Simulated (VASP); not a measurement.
# NaCaSeCl (an interface model) in VASP: single point with PBEsol

Aim: the single point of NaCaSeCl (an interface model) with PBEsol.

Everything below comes from runs of VASP 6.6.1. Logs are shortened: lines on timing, memory, paths and dates and some standing lists are left out, and cuts for length are marked.

**1. The cell of the first run**

The cell holds layers of an interface, 16 atoms: a = 3.961 Å, b = 3.961 Å, c = 23.081 Å, α = 90.00°, β = 90.00°, γ = 90.00°.

**2. Single point, PBEsol**

The input, INCAR:

```
  PREC = Accurate
  ENCUT = 400
  EDIFF = 1E-6
  ISMEAR = 0
  SIGMA = 0.03
  LREAL = F
  LASPH = T
  NELM = 120
  ALGO = Normal
  ISIF = 2
  LWAVE = F
  LCHARG = F
  GGA = PS
  NBANDS = 74
  GGA_COMPAT = F
```

The input, KPOINTS:

```
Automatic mesh
0
Gamma
  6 6 2
```

The input, POSCAR:

```
NaCaSeCl
1.0
    3.9607139325      0.0000000000      0.0000000000
    0.0000000000      3.9607139325      0.0000000000
    0.0000000000      0.0000000000     23.0811045207
Na Cl Ca Se
4 4 4 4
Direct
    0.0000000000      0.0000000000      0.0004335058
    0.5000000000      0.5000000000      0.1215520539
    1.0000000000      1.0000000000      0.2424661836
    0.5000000000      0.5000000000      0.3635847317
    0.5000000000      0.5000000000      0.0003064700
    0.0000000000      0.0000000000      0.1215562905
    0.5000000000      0.5000000000      0.2424619470
    0.0000000000      1.0000000000      0.3637117674
    1.0000000000      1.0000000000      0.4894312657
    0.5000000000      0.5000000000      0.6175338208
    0.0000000000      0.0000000000      0.7464844167
    0.5000000000      0.5000000000      0.8745869718
    0.5000000000      0.5000000000      0.4889824779
    1.0000000000      0.0000000000      0.6177272296
    0.5000000000      0.5000000000      0.7462910079
    1.0000000000      0.0000000000      0.8750357596
```

Potentials or basis: VASP PAW PBE potentials, release 64 (Na_pv, Cl, Ca_sv, Se).

Launch:

```console
$ cat potpaw_PBE.64/Na_pv/POTCAR potpaw_PBE.64/Cl/POTCAR potpaw_PBE.64/Ca_sv/POTCAR potpaw_PBE.64/Se/POTCAR > POTCAR
$ mpirun -np 1 vasp_std > vasp.out
```

OUTCAR:

```text
PREC = Accurate
   ENCUT = 400
   EDIFF = 1E-6
   ISMEAR = 0
   LREAL = F
   LASPH = T
   NELM = 120
   ISIF = 2
   GGA = PS

 ion  position               nearest neighbor table
   1  0.000  0.000  0.000-
   2  0.500  0.500  0.122-
   3  0.000  0.000  0.242-
   4  0.500  0.500  0.364-
   5  0.500  0.500  0.000-  12 2.90
   6  0.000  0.000  0.122-
   7  0.500  0.500  0.242-
   8  0.000  0.000  0.364-   9 2.90
   9  0.000  0.000  0.489-  13 2.80  13 2.80  13 2.80  13 2.80   8 2.90  14 2.96
  10  0.500  0.500  0.618-  14 2.80  14 2.80  14 2.80  14 2.80  13 2.97  15 2.97
  11  0.000  0.000  0.746-  15 2.80  15 2.80  15 2.80  15 2.80  16 2.97  14 2.97
  12  0.500  0.500  0.875-  16 2.80  16 2.80  16 2.80  16 2.80   5 2.90  15 2.96
  13  0.500  0.500  0.489-   9 2.80   9 2.80   9 2.80   9 2.80  10 2.97
  14  0.000  0.000  0.618-  10 2.80  10 2.80  10 2.80  10 2.80   9 2.96  11 2.97
  15  0.500  0.500  0.746-  11 2.80  11 2.80  11 2.80  11 2.80  12 2.96  10 2.97
  16  0.000  0.000  0.875-  12 2.80  12 2.80  12 2.80  12 2.80  11 2.97

  LATTYP: Found a simple tetragonal cell.
 ALAT       =     3.9607139325
 C/A-ratio  =     5.8275111291

  Lattice vectors:

 A1 = (   3.9607139325,   0.0000000000,   0.0000000000)
 A2 = (   0.0000000000,   3.9607139325,   0.0000000000)
 A3 = (   0.0000000000,   0.0000000000,  23.0811045207)

Analysis of symmetry for initial positions (statically):
=====================================================================
 Subroutine PRICEL returns:
 Original cell was already a primitive cell.

 Routine SETGRP: Setting up the symmetry group for a
 simple tetragonal supercell.

 Subroutine GETGRP returns: Found 16 space group operations
 (whereof  8 operations were pure point group operations)
 out of a pool of 16 trial point group operations.

The static configuration has the point symmetry C_4v.
 The point group associated with its full space group is D_4h.

Analysis of symmetry for dynamics (positions and initial velocities):
=====================================================================
 Subroutine PRICEL returns:
 Original cell was already a primitive cell.

 Routine SETGRP: Setting up the symmetry group for a
 simple tetragonal supercell.

 Subroutine GETGRP returns: Found 16 space group operations
 (whereof  8 operations were pure point group operations)
 out of a pool of 16 trial point group operations.

The dynamic configuration has the point symmetry C_4v.
 The point group associated with its full space group is D_4h.

 Subroutine INISYM returns: Found 16 space group operations
 (whereof  8 operations are pure point group operations),
 and found     1 'primitive' translations

----------------------------------------------------------------------------------------

                                     Primitive cell

  volume of cell :     362.0792

  direct lattice vectors                    reciprocal lattice vectors
     3.960713933  0.000000000  0.000000000     0.252479734  0.000000000  0.000000000
     0.000000000  3.960713933  0.000000000     0.000000000  0.252479734  0.000000000
     0.000000000  0.000000000 23.081104521     0.000000000  0.000000000  0.043325483

  length of vectors
     3.960713933  3.960713933 23.081104521     0.252479734  0.252479734  0.043325483

  position of ions in fractional coordinates (direct lattice)
     0.000000000  0.000000000  0.000433506
     0.500000000  0.500000000  0.121552054
     0.000000000  0.000000000  0.242466184
     0.500000000  0.500000000  0.363584732
     0.500000000  0.500000000  0.000306470
     0.000000000  0.000000000  0.121556291
[... 8 lines left out ...]
     0.500000000  0.500000000  0.746291008
     0.000000000  0.000000000  0.875035760

  ion indices of the primitive-cell ions
   primitive index   ion index
                 1           1
                 2           2
                 3           3
                 4           4
                 5           5
                 6           6
[... 8 lines left out ...]
                15          15
                16          16

----------------------------------------------------------------------------------------

 KPOINTS: Automatic mesh

Automatic generation of k-mesh.
 Grid dimensions read from file:
 generate k-points for:    6    6    2

 Generating k-lattice:

  Cartesian coordinates                     Fractional coordinates (reciprocal lattice)
     0.042079956  0.000000000  0.000000000     0.166666667  0.000000000  0.000000000
     0.000000000  0.042079956  0.000000000     0.000000000  0.166666667  0.000000000
     0.000000000  0.000000000  0.021662741     0.000000000  0.000000000  0.500000000

  Length of vectors
     0.042079956  0.042079956  0.021662741

  Shift w.r.t. Gamma in fractional coordinates (k-lattice)
     0.000000000  0.000000000  0.000000000

 Subroutine IBZKPT returns following result:
 ===========================================

 Found     20 irreducible k-points:

 Following reciprocal coordinates:
            Coordinates               Weight
  0.000000  0.000000  0.000000      1.000000
  0.166667  0.000000  0.000000      4.000000
  0.333333  0.000000  0.000000      4.000000
  0.500000  0.000000  0.000000      2.000000
  0.166667  0.166667  0.000000      4.000000
  0.333333  0.166667  0.000000      8.000000
[... 12 lines left out ...]
  0.500000  0.333333  0.500000      4.000000
  0.500000  0.500000  0.500000      1.000000
   k-points           NKPTS =     20   k-points in BZ     NKDIM =     20   number of bands    NBANDS=     74
   number of dos      NEDOS =    301   number of ions     NIONS =     16
   total plane-waves  NPLWV = 125440
   dimension x,y,z NGX =    28 NGY =   28 NGZ =  160
   dimension x,y,z NGXF=    56 NGYF=   56 NGZF=  320
   ions per type =               4   4   4   4
   NGX,Y,Z   is equivalent  to a cutoff of  11.75, 11.75, 11.52 a.u.
   NGXF,Y,Z  is equivalent  to a cutoff of  23.51, 23.51, 23.05 a.u.
 SYSTEM =  unknown system
   PREC   = accura    normal or accurate (medium, high low for compatibility)
   ISTART =      0    job   : 0-new  1-cont  2-samecut
   ICHARG =      2    charge: 1-file 2-atom 10-const
   ISPIN  =      1    spin polarized calculation?
   LNONCOLLINEAR =      F non collinear calculations
   LSORBIT =      F    spin-orbit coupling
   LASPH  =      T    aspherical Exc in radial PAW
   ENCUT  =  400.0 eV  29.40 Ry    5.42 a.u.   6.46  6.46 37.64*2*pi/ulx,y,z
   NELM   =    120;   NELMIN=  2; NELMDL= -5     # of ELM steps
   EDIFF  = 0.1E-05   stopping-criterion for ELM
   LREAL  =      F    real-space projection
   EDIFFG = 0.1E-04   stopping-criterion for IOM
   NSW    =      0    number of steps for IOM
   IBRION =     -1    ionic relax: 0-MD 1-quasi-New 2-CG
   NFREE  =      0    steps in history (QN), initial steepest desc. (CG)
   ISIF   =      2    stress and relaxation
   ISYM   =      2    0-nonsym 1-usesym 2-fastsym
   POTIM  = 0.5000    time-step for ionic-motion
   TEBEG  =    0.0;   TEEND  =   0.0 temperature during run
   PSTRESS=    0.0 pullay stress
   NELECT =     120.0000    total number of electrons
   NUPDOWN=      -1.0000    fix difference up-down
   EMIN   =  10.00;   EMAX   =-10.00  energy-range for DOS
   EFERMI =   0.00;   METHOD = LEGACY
   ISMEAR =     0;   SIGMA  =   0.03  broadening in eV -4-tet -1-fermi 0-gaus
   EFERMI_NEDOS =   21; number of points for ismear=-14 and -15
   IALGO  =     38    algorithm
   IMIX   =      4    mixing-type and parameters
     AMIX     =   0.40;   BMIX     =  1.00
     AMIX_MAG =   1.60;   BMIX_MAG =  1.00
  volume/ion in A,a.u.               =      22.63       152.71
  Fermi-wavevector in a.u.,A,eV,Ry     =   1.132924  2.140916 17.463303  1.283517
  Thomas-Fermi vector in A             =   2.269626
   LORBIT       =      0    0 simple, 1 ext, 2 COOP (PROOUT), +10 PAW based schemes
   GGA     = PS    functional components
   LHFCALC =     F    Hartree Fock is set to
   AEXX    =    0.0000 exact exchange contribution
   IVDW    =     0    specifies the selected vdW correction
   LEPSILON=     F    determine dielectric tensor
   LRPA    =     F    only Hartree local field effects (RPA)
 non-spin polarized calculation
 Gauss-broadening in eV      SIGMA  =   0.03
  energy-cutoff  :      400.00
  volume of cell :      362.08
 maximum number of plane-waves:      6644
 NGX is ok and might be reduce to    28
   NGX = 13   NGY = 13   NGZ = 75

 number of electron     120.0000011 magnetization

 Free energy of the ion-electron system (eV)
  ---------------------------------------------------
  ext. energy  EPLUGINS =         0.00000000
  ---------------------------------------------------
  free energy    TOTEN  =       -67.70157824 eV

  energy without entropy =      -67.70157824  energy(sigma->0) =      -67.70157824

 E-fermi :   2.7591     XC(G=0):  -9.1279

 val. band max:        2.5386672832   @ k =   0.0000   0.0000   0.0000
 cond. band min:       4.3666542929   @ k =   0.0000   0.0000   0.5000
 fundamental gap:      1.8279870098
 Fermi energy:         2.7590800616

 k-point     1 :       0.0000    0.0000    0.0000
  band No.  band energies     occupation
      1     -36.7763      2.00000
      2     -36.7762      2.00000
      3     -36.6050      2.00000
      4     -36.5979      2.00000
      5     -20.7910      2.00000
      6     -20.7795      2.00000
[... 64 lines left out ...]
     71       7.1727      0.00000
     72       7.2510      0.00000

 k-point     2 :       0.1667    0.0000    0.0000
  band No.  band energies     occupation
      1     -36.7748      2.00000
      2     -36.7748      2.00000
      3     -36.6031      2.00000
      4     -36.5970      2.00000
      5     -20.7909      2.00000
      6     -20.7851      2.00000
[... 64 lines left out ...]
     71       7.3291      0.00000
     72       7.6917      0.00000

 k-point     3 :       0.3333    0.0000    0.0000
  band No.  band energies     occupation
      1     -36.7720      2.00000
      2     -36.7720      2.00000
      3     -36.5990      2.00000
      4     -36.5955      2.00000
      5     -20.7945      2.00000
      6     -20.7943      2.00000
[... 1264 lines left out ...]
     71       8.1419      0.00000
     72       8.1421      0.00000

 k-point    20 :       0.5000    0.5000    0.5000
  band No.  band energies     occupation
      1     -36.7651      2.00000
      2     -36.7651      2.00000
      3     -36.5903      2.00000
      4     -36.5903      2.00000
      5     -20.7903      2.00000
      6     -20.7903      2.00000
[... 64 lines left out ...]
     71       8.0010      0.00000
     72       8.0020      0.00000
 [bands above 72 left out]

------------------------ aborting loop because EDIFF is reached ----------------------------------------

  FORCE on cell =-STRESS in cart. coord.  units (eV):
  Direction    XX          YY          ZZ          XY          YZ          ZX
  --------------------------------------------------------------------------------------
  -------------------------------------------------------------------------------------
  Total        9.6310993      9.6310993      0.5526214      0.0000000      0.0000000     -0.0000000
  in kB       42.6170026     42.6170026      2.4453146      0.0000000      0.0000000     -0.0000000
  external PRESSURE =      29.2264400 kB  Pullay stress =       0.0000000 kB

 VOLUME and BASIS-vectors are now :
 -----------------------------------------------------------------------------
  energy-cutoff  :      400.00
  volume of cell :      362.08
      direct lattice vectors                 reciprocal lattice vectors
     3.960713933  0.000000000  0.000000000     0.252479734  0.000000000  0.000000000
     0.000000000  3.960713933  0.000000000     0.000000000  0.252479734  0.000000000
     0.000000000  0.000000000 23.081104521     0.000000000  0.000000000  0.043325483

 POSITION                                       TOTAL-FORCE (eV/Angst)
 -----------------------------------------------------------------------------------
      0.00000      0.00000      0.01001        -0.000000      0.000000      0.001884
      1.98036      1.98036      2.80556        -0.000000      0.000000      0.000573
      0.00000      0.00000      5.59639        -0.000000     -0.000000     -0.000573
      1.98036      1.98036      8.39194        -0.000000      0.000000     -0.001884
      1.98036      1.98036      0.00707        -0.000000     -0.000000      0.009538
      0.00000      0.00000      2.80565        -0.000000      0.000000     -0.001545
[... 8 lines left out ...]
      1.98036      1.98036     17.22522        -0.000000      0.000000      0.004171
      0.00000      0.00000     20.19679        -0.000000      0.000000      0.008113
 -----------------------------------------------------------------------------------
    total drift:                                0.000000      0.000000      0.000040

  FREE ENERGIE OF THE ION-ELECTRON SYSTEM (eV)
  ---------------------------------------------------
  free  energy   TOTEN  =       -67.7015782423 eV

  energy  without entropy=      -67.7015782423  energy(sigma->0) =      -67.70157824
```

Run time: 17 min. Hardware: 1 thread of Intel Xeon 8259CL, shared host; peak memory 0.54 GiB.

What came out:

```
Free energy            : -67.7016 eV
Pressure               : 2.9 GPa
Largest force          : 0.010 eV/Å
Band gap on the k mesh : 1.83 eV
```

Forces in eV/Å, atoms in the order of the input:
```
Na   0.000  0.000  0.002
Na   0.000  0.000  0.001
Na   0.000  0.000 -0.001
Na   0.000  0.000 -0.002
Cl   0.000  0.000  0.010
Cl   0.000  0.000 -0.002
Cl   0.000  0.000  0.002
Cl   0.000  0.000 -0.010
Ca   0.000  0.000 -0.002
Ca   0.000  0.000  0.003
Ca   0.000  0.000 -0.003
Ca   0.000  0.000  0.002
Se   0.000  0.000 -0.008
Se   0.000  0.000 -0.004
Se   0.000  0.000  0.004
Se   0.000  0.000  0.008
```

Caveat: the PAW data sets were made with another functional, which shifts forces and pressure a little.
